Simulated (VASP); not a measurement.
Here is a VASP 6.6.1 calculation.

Contents of INCAR:

```
SYSTEM = Nb
  PREC = Accurate
  ENCUT = 520
  EDIFF = 1E-8
  ISMEAR = -1
  SIGMA = 0.08
  LREAL = .FALSE.
  LASPH = .TRUE.
  NELM = 100
  ALGO = Normal
  ISIF = 2
  LWAVE = .FALSE.
  LCHARG = .FALSE.
  GGA = PE
  LEFG = .TRUE.
  NBANDS = 20
```

File KPOINTS:

```
regular mesh
0
G
  11 11 11
  0 0 0
```

The input POSCAR:

```
Nb
1.0
    0.0000000000      2.9562596058      2.9562596058
    2.9562596058      0.0000000000      2.9562596058
    2.9562596058      2.9562596058      0.0000000000
Nb
2
Direct
    0.0000000000      0.0000000000      0.0000000000
    0.2500000000      0.2500000000      0.2500000000
```

Potentials or basis: VASP PAW PBE potentials, release 64 (Nb_sv).

Launch:

```console
$ cat potpaw_PBE.64/Nb_sv/POTCAR > POTCAR
$ mpirun -np 1 vasp_std > vasp.out
```

Question: Estimate the band gap on the k mesh.

Answer: Zero (bands 13 and 14 overlap by 1.02 eV).

Question: Predict the pressure.

Answer: 0.0 GPa.

The VASP run behind this (2 atoms in its input) took 26 s of wall time on one MPI rank of Intel Xeon 6975P-C (Granite Rapids). The host was shared, so the time is rough.
